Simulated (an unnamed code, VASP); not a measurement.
# One calculation of NaInTe, two programs

```
Na In Te
1.0
     4.65561    0.00000    0.00000
     0.00000    4.65561    0.00000
     0.00000    0.00000    5.82726
Na In Te
1 1 1
Direct
  0.00000 0.00000 0.00000
  0.50000 0.50000 0.50000
  0.00000 0.00000 0.50000
```

Alike in both runs: functional PBE; k mesh 4 × 4 × 4; occupations gaussian, width 0.1 eV; no spin polarisation.

The unnamed code relaxed the structure, and its values are those at the end. VASP's run is a single point on that final structure, the one shown.

|  | VASP | unnamed code |
| --- | --- | --- |
| version | VASP 6.6.1 | unnamed code |
| potentials or method | VASP PAW PBE potentials, release 64 (Na_pv, In_d, Te) | scalar-relativistic, plane waves, PAW |
| plane-wave cutoff (eV) | 520 | 420 |
| valence electrons in the cell | 26 | 38 |

```tsv
	VASP	unnamed code	unnamed code less VASP
gap on the k mesh at the Fermi level (eV)	none	none	-
pressure (GPa)	0.0	0.0	0.00
```

A gap of «none» marks a metal or a gap that the smearing closes. VASP's potentials hold 26 valence electrons a cell and the unnamed code's 38, so a difference there can come from the potentials and not from the codes.

Spin-orbit coupling is off throughout.

Time and hardware:

- unnamed code: 18 s of wall time on 1 thread of an AMD EPYC 7R13 (Zen 3), started by `dft run input.yaml --threads 1 --pin off --max-ram 2560MiB --backend cpu --events-out ev --progress --plain --runs-dir out`.

Each run was timed once on a host shared with other jobs, which can slow it. The unnamed code's time covers its whole relaxation, of 10 steps. The unnamed code was a development build. These times show the scale of the cost.
